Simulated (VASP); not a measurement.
# Sn2F (Pnnm) in VASP: single point with PBE

Aim: the single point of Sn2F with PBE.

Program: VASP 6.6.1. These are calculated values, not measurements. Logs are shortened: lines on timing, memory, paths and dates and some standing lists are left out, and cuts for length are marked.

### 1 The cell of the first run

The typed cell holds 6 atoms: a = 5.494 Å, b = 7.868 Å, c = 3.252 Å, α = 90.00°, β = 90.00°, γ = 90.00°.

### 2 Single point, PBE

INCAR reads:

```
PREC = Accurate
ENCUT = 520
EDIFF = 1E-6
ISMEAR = 0
SIGMA = 0.1
LREAL = F
LASPH = T
NELM = 60
ALGO = Normal
ISIF = 2
LWAVE = F
LCHARG = F
GGA = PE
NBANDS = 44
```

KPOINTS reads:

```
regular mesh
0
Gamma
  4 2 6
```

POSCAR reads:

```
Sn2F
1.0
    5.4939854674      0.0000000000      0.0000000000
    0.0000000000      7.8679057444      0.0000000000
    0.0000000000      0.0000000000      3.2519177149
Sn F
4 2
Direct
    0.4994924381      0.7857231324      0.5000000000
    0.9994924381      0.7142768676      0.0000000000
    0.5005075619      0.2142768676      0.5000000000
    0.0005075619      0.2857231324      0.0000000000
    0.5000000000      0.5000000000      0.5000000000
    0.0000000000      0.0000000000      0.0000000000
```

Potentials or basis: VASP PAW PBE potentials, release 64 (Sn_d, F).

Command:

```
$ cat potpaw_PBE.64/Sn_d/POTCAR potpaw_PBE.64/F/POTCAR > POTCAR
$ mpirun -np 1 vasp_std > vasp.out
```

OUTCAR:

```text
PREC = Accurate
   ENCUT = 520
   EDIFF = 1E-6
   ISMEAR = 0
   LREAL = F
   LASPH = T
   NELM = 60
   ISIF = 2
   GGA = PE

 ion  position               nearest neighbor table
   1  0.499  0.786  0.500-   5 2.25   2 3.24   2 3.24   2 3.24   2 3.24   3 3.37
   2  0.999  0.714  0.000-   6 2.25   1 3.24   1 3.24   1 3.24   1 3.24   4 3.37
   3  0.501  0.214  0.500-   5 2.25   4 3.24   4 3.24   4 3.24   4 3.24   1 3.37
   4  0.001  0.286  0.000-   6 2.25   3 3.24   3 3.24   3 3.24   3 3.24   2 3.37
   5  0.500  0.500  0.500-   1 2.25   3 2.25
   6  0.000  0.000  0.000-   2 2.25   4 2.25

  LATTYP: Found a simple orthorhombic cell.
 ALAT       =     3.2519177149
 B/A-ratio  =     1.6894601737
 C/A-ratio  =     2.4194664300

  Lattice vectors:

 A1 = (   0.0000000000,   0.0000000000,   3.2519177149)
 A2 = (   5.4939854674,   0.0000000000,   0.0000000000)
 A3 = (   0.0000000000,   7.8679057444,   0.0000000000)

Analysis of symmetry for initial positions (statically):
=====================================================================
 Subroutine PRICEL returns:
 Original cell was already a primitive cell.

 Routine SETGRP: Setting up the symmetry group for a
 simple orthorhombic supercell.

 Subroutine GETGRP returns: Found  8 space group operations
 (whereof  4 operations were pure point group operations)
 out of a pool of  8 trial point group operations.

The static configuration has the point symmetry C_2h.
 The point group associated with its full space group is D_2h.

Analysis of symmetry for dynamics (positions and initial velocities):
=====================================================================
 Subroutine PRICEL returns:
 Original cell was already a primitive cell.

 Routine SETGRP: Setting up the symmetry group for a
 simple orthorhombic supercell.

 Subroutine GETGRP returns: Found  8 space group operations
 (whereof  4 operations were pure point group operations)
 out of a pool of  8 trial point group operations.

The dynamic configuration has the point symmetry C_2h.
 The point group associated with its full space group is D_2h.

 Subroutine INISYM returns: Found  8 space group operations
 (whereof  4 operations are pure point group operations),
 and found     1 'primitive' translations

----------------------------------------------------------------------------------------

[... 93 lines left out ...]
   ISPIN  =      1    spin polarized calculation?
   LNONCOLLINEAR =      F non collinear calculations
   LSORBIT =      F    spin-orbit coupling
   LASPH  =      T    aspherical Exc in radial PAW
   ENCUT  =  520.0 eV  38.22 Ry    6.18 a.u.  10.22 14.63  6.05*2*pi/ulx,y,z
   NELM   =     60;   NELMIN=  2; NELMDL= -5     # of ELM steps
   EDIFF  = 0.1E-05   stopping-criterion for ELM
   LREAL  =      F    real-space projection
[... 7 lines left out ...]
   TEBEG  =    0.0;   TEEND  =   0.0 temperature during run
   PSTRESS=    0.0 pullay stress
   NELECT =      70.0000    total number of electrons
   NUPDOWN=      -1.0000    fix difference up-down
   EMIN   =  10.00;   EMAX   =-10.00  energy-range for DOS
   EFERMI =   0.00;   METHOD = LEGACY
   ISMEAR =     0;   SIGMA  =   0.10  broadening in eV -4-tet -1-fermi 0-gaus
   EFERMI_NEDOS =   21; number of points for ismear=-14 and -15
   IALGO  =     38    algorithm
   IMIX   =      4    mixing-type and parameters
     AMIX     =   0.40;   BMIX     =  1.00
     AMIX_MAG =   1.60;   BMIX_MAG =  1.00
  volume/ion in A,a.u.               =      23.43       158.10
  Fermi-wavevector in a.u.,A,eV,Ry     =   1.297614  2.452134 22.909510  1.683801
  Thomas-Fermi vector in A             =   2.428995
   LORBIT       =      0    0 simple, 1 ext, 2 COOP (PROOUT), +10 PAW based schemes
   GGA     = PE    functional components
   LHFCALC =     F    Hartree Fock is set to
   AEXX    =    0.0000 exact exchange contribution
   IVDW    =     0    specifies the selected vdW correction
   LEPSILON=     F    determine dielectric tensor
   LRPA    =     F    only Hartree local field effects (RPA)
 non-spin polarized calculation
 Gauss-broadening in eV      SIGMA  =   0.10
  energy-cutoff  :      520.00
  volume of cell :      140.57
 maximum number of plane-waves:      3808
 NGX is ok and might be reduce to    42

 number of electron      69.9999997 magnetization

 Free energy of the ion-electron system (eV)
  ---------------------------------------------------
  ext. energy  EPLUGINS =         0.00000000
  ---------------------------------------------------
  free energy    TOTEN  =       -24.72487506 eV

  energy without entropy =      -24.71955951  energy(sigma->0) =      -24.72221729

 E-fermi :   5.9758     XC(G=0):  -9.6761

 val. band max:        5.8979116328   @ k =   0.5000   0.5000   0.1667
 cond. band min:       6.1030497181   @ k =   0.0000   0.0000   0.0000
 fundamental gap:      0.2051380853
 Fermi energy:         5.9758070213

 k-point     1 :       0.0000    0.0000    0.0000
  band No.  band energies     occupation
      1     -17.8289      2.00000
      2     -17.8280      2.00000
      3     -15.6833      2.00000
      4     -15.6650      2.00000
      5     -15.6465      2.00000
      6     -15.6076      2.00000
[... 1117 lines left out ...]
     43      10.6726      0.00000
     44      10.6726      0.00000

------------------------ aborting loop because EDIFF is reached ----------------------------------------

  FORCE on cell =-STRESS in cart. coord.  units (eV):
  Direction    XX          YY          ZZ          XY          YZ          ZX
  --------------------------------------------------------------------------------------
  -------------------------------------------------------------------------------------
  Total       -0.0148605     -0.0276552      0.1251194      0.0000000      0.0000000      0.0000000
  in kB       -0.1693782     -0.3152109      1.4260969      0.0000000      0.0000000      0.0000000
  external PRESSURE =       0.3138359 kB  Pullay stress =       0.0000000 kB

 VOLUME and BASIS-vectors are now :
 -----------------------------------------------------------------------------
  energy-cutoff  :      520.00
  volume of cell :      140.57
      direct lattice vectors                 reciprocal lattice vectors
     5.493985467  0.000000000  0.000000000     0.182017227  0.000000000  0.000000000
     0.000000000  7.867905744  0.000000000     0.000000000  0.127098625  0.000000000
     0.000000000  0.000000000  3.251917715     0.000000000  0.000000000  0.307510856

 POSITION                                       TOTAL-FORCE (eV/Angst)
 -----------------------------------------------------------------------------------
      2.74420      6.18200      1.62596         0.000486      0.019197     -0.000000
      5.49120      5.61986      0.00000         0.000486     -0.019197     -0.000000
      2.74978      1.68591      1.62596        -0.000486     -0.019197      0.000000
      0.00279      2.24804      0.00000        -0.000486      0.019197      0.000000
      2.74699      3.93395      1.62596         0.000000      0.000000      0.000000
      0.00000      0.00000      0.00000         0.000000      0.000000      0.000000
 -----------------------------------------------------------------------------------
    total drift:                                0.000000      0.000000     -0.000000

  FREE ENERGIE OF THE ION-ELECTRON SYSTEM (eV)
  ---------------------------------------------------
  free  energy   TOTEN  =       -24.7248750634 eV

  energy  without entropy=      -24.7195595076  energy(sigma->0) =      -24.72221729
```

Run time: 67 s. Hardware: 1 thread of AMD EPYC 9R45 (Zen 5), shared host; peak memory 0.25 GiB.

What came out:

- Free energy: -24.7249 eV
- Pressure: 0.0 GPa
- Largest force: 0.019 eV/Å
- Band gap on the k mesh: zero (bands 35 and 36 overlap by 4.74 eV)

Forces in eV/Å, atoms in the order of the input:
```
Sn   0.000  0.019  0.000
Sn   0.000 -0.019  0.000
Sn   0.000 -0.019  0.000
Sn   0.000  0.019  0.000
F    0.000  0.000  0.000
F    0.000  0.000  0.000
```

Stress tensor (GPa, compression positive):
```
-0.02  0.00  0.00
 0.00 -0.03  0.00
 0.00  0.00  0.14
```

Caveat: the k points lie up to 0.40 Å⁻¹ apart, too coarse for converged energies and pressures of a metal; spin-orbit coupling is left out, which moves the levels of the heavy elements.

The gap in the log of VASP goes by the Fermi energy; the results here count the filled bands.